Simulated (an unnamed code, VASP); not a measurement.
# ZnSe in VASP and in the unnamed code

File INCAR:

```
PREC     = Accurate       # precision mode
ENCUT    = 500            # plane-wave cutoff, eV
EDIFF    = 1E-6           # SCF threshold, eV
ISMEAR   = 0              # smearing method
SIGMA    = 0.02           # smearing width, eV
LREAL    = False          # projectors in reciprocal space
LASPH    = True           # aspherical terms in the spheres
NELM     = 120            # most SCF steps
ALGO     = Normal         # electronic algorithm
ISIF     = 2              # what is computed and relaxed
LWAVE    = False          # write WAVECAR
LCHARG   = False          # write CHGCAR
GGA      = CA             # functional
NBANDS   = 16             # bands
GGA_COMPAT= False
```

KPOINTS

```
regular mesh
0
Gamma
  8 8 8
```

POSCAR

```
ZnSe
1.0
    0.0000000000      2.7837635926      2.7837635926
    2.7837635926      0.0000000000      2.7837635926
    2.7837635926      2.7837635926      0.0000000000
Zn Se
1 1
Direct
    0.0000000000      0.0000000000      0.0000000000
    0.2500000000      0.2500000000      0.2500000000
```

Input for the unnamed code:

```yaml
crystal:
  lattice:
    - [0.0, 2.7837635926, 2.7837635926]
    - [2.7837635926, 0.0, 2.7837635926]
    - [2.7837635926, 2.7837635926, 0.0]
  atoms:
    - { symbol: Zn, position: [0.0, 0.0, 0.0] }
    - { symbol: Se, position: [0.25, 0.25, 0.25] }
basis:
  ecutwfc: 420
kpoints:
  mp_grid: { grid: [8, 8, 8] }
  band_path:
    path:
      - [[0.0, 0.0, 0.0], [-0.5, -0.5, 0.0], [-0.375, -0.375, 0.25]]
      - [[-0.375, 0.0, 0.375], [0.0, 0.0, 0.0], [0.0, 0.0, 0.5], [-0.5, -0.25, 0.25], [-0.5, -0.5, 0.0]]
    npoints: 10
hamiltonian:
  xc: lda
  pseudopotentials: { kind: paw }
scf:
  occupations: { method: gaussian, width: 0.02 }
  n_extra_bands: 7
output:
  forces: true
  stress: true
  eigenvalues: true
```

Alike in both runs: task single point; functional LDA; k mesh 8 × 8 × 8; occupations gaussian, width 0.02 eV; no spin polarisation.

|  | VASP | unnamed code |
| --- | --- | --- |
| version | VASP 6.6.1 | unnamed code |
| potentials or method | VASP PAW LDA potentials, release 64 (Zn, Se) | scalar-relativistic, plane waves, PAW |
| plane-wave cutoff (eV) | 500 | 420 |
| valence electrons in the cell | 18 | 28 |

VASP gave:

| Item | Value |
| --- | --- |
| gap on the k mesh at the Fermi level (eV) | 1.29 |
| least direct gap on the mesh (eV) | 1.29 |
| pressure (GPa) | 0.4 |

**Question.** Which values does the unnamed code return?

**Answer.** gap on the k mesh at the Fermi level (eV): 1.25; least direct gap on the mesh (eV): 1.25; pressure (GPa): 0.0.

LDA's correlation is that of Perdew and Zunger in VASP and of Perdew and Wang (1992) in the unnamed code. VASP's potentials hold 18 valence electrons a cell and the unnamed code's 28, so a difference there can come from the potentials and not from the codes.

Run times:

|  | VASP | unnamed code |
| --- | --- | --- |
| wall time | not given | 1.7 s |
| run on | 1 core | 4 threads |
| processor | AMD EPYC 7R13 | Intel Xeon Platinum 8259CL (Skylake/Cascade Lake) |
| launch command | `mpirun -np 1 vasp_std > vasp.out` | `dft run input.yaml --threads 4 --pin off --max-ram 8192MiB --backend cpu --events-out ev --progress --plain --runs-dir out` |

Each run was timed once on a host shared with other jobs, which can slow it. A run may also have computed things that aren't shown. The unnamed code was a development build.
